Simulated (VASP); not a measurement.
Runs of VASP 6.6.1 on Si7Ge. The structure is that of space group P-42m (No. 111), or close to it. The cells are those of the table. 

```tsv
cell	gap on the mesh (eV)	pressure (GPa)	largest force (eV/Å)
a = 5.468, b = 5.878 Å, 8 atoms	0.44	-6.0	0.03
a = 5.468, b = 5.741 Å, 8 atoms	(c)	-4.3	0.03
a = 5.468, b = 6.015 Å, 8 atoms	0.37	(b)	0.04
a = 5.468, b = 5.946 Å, 8 atoms	(a)	-6.8	0.04
```

Alike in all rows: task single point; level r2SCAN; potentials or basis VASP PAW PBE potentials, release 64 (Si, Ge_d); no spin polarisation; k mesh 6 × 6 × 6; cutoff (eV) 520; smearing gaussian 0.05 eV.

**Question.** Estimate the missing entries.

**Answer.** (a) 0.41; (b) -7.5; (c) 0.51.

Caveats: the PAW data sets were made with another functional, which shifts forces and pressure a little; the stress differs along the axes, from -11 to -3 GPa (at least some runs); the stress differs along the axes, from -8 to -3 GPa (at least some runs); the stress differs along the axes, from -15 to -4 GPa (at least some runs); the stress differs along the axes, from -13 to -4 GPa (at least some runs).

A k mesh can miss the band edges, and the runs leave out spin-orbit coupling on Ge.

Cost: 4 timed runs behind this (r2SCAN single point; inputs of 8 atoms) took 5.7 to 6.5 min of wall time each, on one MPI rank of Intel Xeon 6975P-C (Granite Rapids). Launch command: `mpirun -np 1 vasp_std > vasp.out`. The hosts were shared with other jobs.
